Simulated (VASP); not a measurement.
# RaSi2 (P-3m1) in VASP: notebook

Runs on RaSi2. Level: PBEsol. Tasks: single point, relaxation of shape and atoms at fixed volume.

All numbers are computed with VASP 6.6.1; they aren't measurements. Logs are shortened: lines on timing, memory, paths and dates and some standing lists are left out, and cuts for length are marked.

## 1. The cell of the first run

It takes space group P-3m1 (No. 164, trigonal). The conventional cell has a = 4.056 Å, b = 4.056 Å, c = 5.467 Å, α = 90.00°, β = 90.00°, γ = 120.00°. Within 4.4 Å of Ra (site symmetry -3m) lie 12 Si at 3.36 to 3.85 Å and 6 Ra at 4.06 Å. Within 3.2 Å of Si (site symmetry 3m) lie 3 Si at 2.43 Å.

## 2. Single point, PBEsol (25.96 Å³/atom)

INCAR reads:

```
PREC = Accurate
ENCUT = 520
EDIFF = 1E-7
ISMEAR = 0
SIGMA = 0.05
LREAL = False
LASPH = True
NELM = 100
ALGO = Normal
ISIF = 2
LWAVE = False
LCHARG = False
GGA = PS
NBANDS = 16
```

KPOINTS reads:

```
regular mesh
0
Gamma
  10 10 6
```

POSCAR reads:

```
RaSi2
1.0
    4.0558104212      0.0000000000      0.0000000000
   -2.0279052106      3.5124348577      0.0000000000
    0.0000000000      0.0000000000      5.4670659549
Ra Si
1 2
Direct
    0.0000000000      0.0000000000      0.0000000000
    0.3333333333      0.6666666667      0.4413661350
    0.6666666667      0.3333333333      0.5586338650
```

Potentials or basis: VASP PAW PBE potentials, release 64 (Ra_sv, Si).

Command:

```sh
cat potpaw_PBE.64/Ra_sv/POTCAR potpaw_PBE.64/Si/POTCAR > POTCAR
mpirun -np 1 vasp_std > vasp.out
```

OUTCAR:

```text
PREC = Accurate
   ENCUT = 520
   EDIFF = 1E-7
   ISMEAR = 0
   LREAL = False
   LASPH = True
   NELM = 100
   ISIF = 2
   GGA = PS

 ion  position               nearest neighbor table
   1  0.000  0.000  0.000-   2 3.36   3 3.36   3 3.36   2 3.36   3 3.36   2 3.36
   2  0.333  0.667  0.441-   3 2.43   3 2.43   3 2.43   1 3.36   1 3.36   1 3.36
   3  0.667  0.333  0.559-   2 2.43   2 2.43   2 2.43   1 3.36   1 3.36   1 3.36

  LATTYP: Found a hexagonal cell.
 ALAT       =     4.0558104212
 C/A-ratio  =     1.3479589495

  Lattice vectors:

 A1 = (   4.0558104212,   0.0000000000,   0.0000000000)
 A2 = (  -2.0279052106,   3.5124348577,   0.0000000000)
 A3 = (   0.0000000000,   0.0000000000,   5.4670659549)

Analysis of symmetry for initial positions (statically):
=====================================================================
 Subroutine PRICEL returns:
 Original cell was already a primitive cell.

 Routine SETGRP: Setting up the symmetry group for a
 hexagonal supercell.

 Subroutine GETGRP returns: Found 12 space group operations
 (whereof 12 operations were pure point group operations)
 out of a pool of 24 trial point group operations.

The static configuration has the point symmetry D_3d.

Analysis of symmetry for dynamics (positions and initial velocities):
=====================================================================
 Subroutine PRICEL returns:
 Original cell was already a primitive cell.

 Routine SETGRP: Setting up the symmetry group for a
 hexagonal supercell.

 Subroutine GETGRP returns: Found 12 space group operations
 (whereof 12 operations were pure point group operations)
 out of a pool of 24 trial point group operations.

The dynamic configuration has the point symmetry D_3d.

 Subroutine INISYM returns: Found 12 space group operations
 (whereof 12 operations are pure point group operations),
 and found     1 'primitive' translations

----------------------------------------------------------------------------------------

                                     Primitive cell

  volume of cell :      77.8826

  direct lattice vectors                    reciprocal lattice vectors
     4.055810421  0.000000000  0.000000000     0.246559848  0.142351394  0.000000000
    -2.027905211  3.512434858  0.000000000     0.000000000  0.284702789  0.000000000
     0.000000000  0.000000000  5.467065955     0.000000000  0.000000000  0.182913469

  length of vectors
     4.055810421  4.055810421  5.467065955     0.284702789  0.284702789  0.182913469

  position of ions in fractional coordinates (direct lattice)
     0.000000000  0.000000000  0.000000000
     0.333333333  0.666666667  0.441366135
     0.666666667  0.333333333  0.558633865

  ion indices of the primitive-cell ions
   primitive index   ion index
                 1           1
                 2           2
                 3           3

----------------------------------------------------------------------------------------

 KPOINTS: regular mesh

Automatic generation of k-mesh.
 Grid dimensions read from file:
 generate k-points for:   10   10    6

 Generating k-lattice:

  Cartesian coordinates                     Fractional coordinates (reciprocal lattice)
     0.024655985  0.014235139  0.000000000     0.100000000  0.000000000  0.000000000
     0.000000000  0.028470279  0.000000000     0.000000000  0.100000000  0.000000000
     0.000000000  0.000000000  0.030485578     0.000000000  0.000000000  0.166666667

  Length of vectors
     0.028470279  0.028470279  0.030485578

  Shift w.r.t. Gamma in fractional coordinates (k-lattice)
     0.000000000  0.000000000  0.000000000

 Subroutine IBZKPT returns following result:
 ===========================================

 Found     72 irreducible k-points:

 Following reciprocal coordinates:
            Coordinates               Weight
  0.000000  0.000000  0.000000      1.000000
  0.100000  0.000000  0.000000      6.000000
  0.200000  0.000000  0.000000      6.000000
  0.300000  0.000000  0.000000      6.000000
  0.400000  0.000000  0.000000      6.000000
  0.500000  0.000000  0.000000      3.000000
[... 16 lines left out ...]
  0.000000  0.400000  0.166667      6.000000
  0.500000  0.000000  0.166667      6.000000
 [... further k-points ...]
   k-points           NKPTS =     72   k-points in BZ     NKDIM =     72   number of bands    NBANDS=     16
   number of dos      NEDOS =    301   number of ions     NIONS =      3
   total plane-waves  NPLWV =  37800
   dimension x,y,z NGX =    30 NGY =   30 NGZ =   42
   dimension x,y,z NGXF=    60 NGYF=   60 NGZF=   84
   ions per type =               1   2
   NGX,Y,Z   is equivalent  to a cutoff of  12.30, 12.30, 12.77 a.u.
   NGXF,Y,Z  is equivalent  to a cutoff of  24.59, 24.59, 25.54 a.u.
 SYSTEM =  unknown system
   PREC   = accura    normal or accurate (medium, high low for compatibility)
   ISTART =      0    job   : 0-new  1-cont  2-samecut
   ICHARG =      2    charge: 1-file 2-atom 10-const
   ISPIN  =      1    spin polarized calculation?
   LNONCOLLINEAR =      F non collinear calculations
   LSORBIT =      F    spin-orbit coupling
   LASPH  =      T    aspherical Exc in radial PAW
   ENCUT  =  520.0 eV  38.22 Ry    6.18 a.u.   7.54  7.54 10.17*2*pi/ulx,y,z
   NELM   =    100;   NELMIN=  2; NELMDL= -5     # of ELM steps
   EDIFF  = 0.1E-06   stopping-criterion for ELM
   LREAL  =      F    real-space projection
   EDIFFG = 0.1E-05   stopping-criterion for IOM
   NSW    =      0    number of steps for IOM
   IBRION =     -1    ionic relax: 0-MD 1-quasi-New 2-CG
   NFREE  =      0    steps in history (QN), initial steepest desc. (CG)
   ISIF   =      2    stress and relaxation
   ISYM   =      2    0-nonsym 1-usesym 2-fastsym
   POTIM  = 0.5000    time-step for ionic-motion
   TEBEG  =    0.0;   TEEND  =   0.0 temperature during run
   PSTRESS=    0.0 pullay stress
   NELECT =      18.0000    total number of electrons
   NUPDOWN=      -1.0000    fix difference up-down
   EMIN   =  10.00;   EMAX   =-10.00  energy-range for DOS
[... 5 lines left out ...]
     AMIX     =   0.40;   BMIX     =  1.00
     AMIX_MAG =   1.60;   BMIX_MAG =  1.00
  volume/ion in A,a.u.               =      25.96       175.19
  Fermi-wavevector in a.u.,A,eV,Ry     =   1.004660  1.898531 13.732916  1.009341
  Thomas-Fermi vector in A             =   2.137290
   LORBIT       =      0    0 simple, 1 ext, 2 COOP (PROOUT), +10 PAW based schemes
   GGA     = PS    functional components
   LHFCALC =     F    Hartree Fock is set to
   AEXX    =    0.0000 exact exchange contribution
   IVDW    =     0    specifies the selected vdW correction
   LEPSILON=     F    determine dielectric tensor
   LRPA    =     F    only Hartree local field effects (RPA)
 non-spin polarized calculation
 Gauss-broadening in eV      SIGMA  =   0.05
  energy-cutoff  :      520.00
  volume of cell :       77.88
 maximum number of plane-waves:      2123
   NGX = 15   NGY = 15   NGZ = 21

 number of electron      17.9999998 magnetization

 Free energy of the ion-electron system (eV)
  ---------------------------------------------------
  ext. energy  EPLUGINS =         0.00000000
  ---------------------------------------------------
  free energy    TOTEN  =       -13.95268441 eV

  energy without entropy =      -13.95094472  energy(sigma->0) =      -13.95181456

 E-fermi :   6.1105     XC(G=0):  -9.8641

 val. band max:        6.1033046930   @ k =   0.0000   0.0000   0.3333
 cond. band min:       6.1264573384   @ k =   0.1000   0.1000   0.3333
 fundamental gap:      0.0231526454
 Fermi energy:         6.1105459567

 k-point     1 :       0.0000    0.0000    0.0000
  band No.  band energies     occupation
      1     -23.6990      2.00000
      2      -5.9340      2.00000
      3      -4.9318      2.00000
      4      -4.9302      2.00000
      5      -4.9302      2.00000
      6       3.4594      2.00000
[... 8 lines left out ...]
     15       9.8457      0.00000
     16      10.9569      0.00000

 k-point     2 :       0.1000    0.0000    0.0000
  band No.  band energies     occupation
      1     -23.6900      2.00000
      2      -5.8981      2.00000
      3      -5.2909      2.00000
      4      -4.9650      2.00000
      5      -4.6056      2.00000
      6       2.9470      2.00000
[... 8 lines left out ...]
     15      10.1417      0.00000
     16      10.4246      0.00000

 k-point     3 :       0.2000    0.0000    0.0000
  band No.  band energies     occupation
      1     -23.6665      2.00000
      2      -5.8029      2.00000
      3      -5.7194      2.00000
      4      -5.0539      2.00000
      5      -4.2032      2.00000
      6       1.7219      2.00000
[... 8 lines left out ...]
     15      10.0265      0.00000
     16      10.9729      0.00000

 k-point     4 :       0.3000    0.0000    0.0000
  band No.  band energies     occupation
      1     -23.6371      2.00000
      2      -6.1396      2.00000
      3      -5.6746      2.00000
      4      -5.1599      2.00000
      5      -3.6548      2.00000
      6       0.4274      2.00000
[... 8 lines left out ...]
     15      10.6781      0.00000
     16      12.1687      0.00000
[... 324 lines left out ...]
 k-point    22 :       0.4000    0.0000    0.1667
  band No.  band energies     occupation
      1     -23.6127      2.00000
      2      -6.4092      2.00000
      3      -5.6468      2.00000
      4      -5.2378      2.00000
      5      -2.9200      2.00000
      6      -0.8026      2.00000
[... 8 lines left out ...]
     15      12.0985      0.00000
     16      13.1381      0.00000

 k-point    23 :       0.0000    0.4000    0.1667
  band No.  band energies     occupation
      1     -23.6128      2.00000
      2      -6.3986      2.00000
      3      -5.6546      2.00000
      4      -5.2375      2.00000
      5      -2.9977      2.00000
      6      -0.6041      2.00000
[... 8 lines left out ...]
     15      11.7985      0.00000
     16      12.6198      0.00000

 k-point    24 :       0.5000    0.0000    0.1667
  band No.  band energies     occupation
      1     -23.6035      2.00000
      2      -6.5100      2.00000
      3      -5.5878      2.00000
      4      -5.2684      2.00000
      5      -2.5707      2.00000
      6      -1.2940      2.00000
[... 8 lines left out ...]
     15      13.0198      0.00000
     16      13.2159      0.00000

 [... further k-points ...]

------------------------ aborting loop because EDIFF is reached ----------------------------------------

  FORCE on cell =-STRESS in cart. coord.  units (eV):
  Direction    XX          YY          ZZ          XY          YZ          ZX
  --------------------------------------------------------------------------------------
  -------------------------------------------------------------------------------------
  Total        0.0229778      0.0229778      0.0098038      0.0000000     -0.0000000      0.0000000
  in kB        0.4726934      0.4726934      0.2016805      0.0000000     -0.0000000      0.0000000
  external PRESSURE =       0.3823558 kB  Pullay stress =       0.0000000 kB

 VOLUME and BASIS-vectors are now :
 -----------------------------------------------------------------------------
  energy-cutoff  :      520.00
  volume of cell :       77.88
      direct lattice vectors                 reciprocal lattice vectors
     4.055810421  0.000000000  0.000000000     0.246559848  0.142351394  0.000000000
    -2.027905211  3.512434858  0.000000000     0.000000000  0.284702789  0.000000000
     0.000000000  0.000000000  5.467065955     0.000000000  0.000000000  0.182913469

 POSITION                                       TOTAL-FORCE (eV/Angst)
 -----------------------------------------------------------------------------------
      0.00000      0.00000      0.00000         0.000000      0.000000     -0.000000
     -0.00000      2.34162      2.41298         0.000000     -0.000000     -0.001303
      2.02791      1.17081      3.05409        -0.000000      0.000000      0.001303
 -----------------------------------------------------------------------------------
    total drift:                                0.000000     -0.000000      0.000000

  FREE ENERGIE OF THE ION-ELECTRON SYSTEM (eV)
  ---------------------------------------------------
  free  energy   TOTEN  =       -13.9526844073 eV

  energy  without entropy=      -13.9509447179  energy(sigma->0) =      -13.95181456
```

It took 64 s on 1 thread of Intel Xeon Platinum 8488C (Sapphire Rapids), shared host; peak memory 0.26 GiB.

What came out:

* Free energy: -13.9527 eV
* Pressure: 0.0 GPa
* Band gap on the k mesh: zero (bands 9 and 10 overlap by 0.98 eV)

Levels at points of the mesh, in eV from the Fermi level:
| k point | band 6 | band 7 | band 8 | band 9 | band 10 | band 11 | band 12 | band 13 |
| --- | --- | --- | --- | --- | --- | --- | --- | --- |
| (0.00, 0.00, 0.00) | -2.65 | -1.82 | -1.82 | -1.50 | 0.17 | 1.91 | 1.91 | 3.63 |
| (0.50, 0.00, 0.00) | -7.58 | -3.21 | -2.82 | -0.84 | -0.11 | 1.01 | 2.43 | 4.49 |
| (0.00, 0.00, 0.50) | -4.93 | -1.67 | -1.67 | 0.22 | 1.06 | 1.06 | 1.06 | 1.83 |
| (0.50, 0.00, 0.50) | -6.85 | -3.19 | -2.23 | -1.49 | 0.45 | 2.26 | 2.40 | 4.55 |

Caveat: the PAW data sets were made with another functional, which shifts forces and pressure a little; spin-orbit coupling is left out, which moves the levels of the heavy elements.

[end of part 1 of 2]

The gap in the log of VASP goes by the Fermi energy; the results here count the filled bands.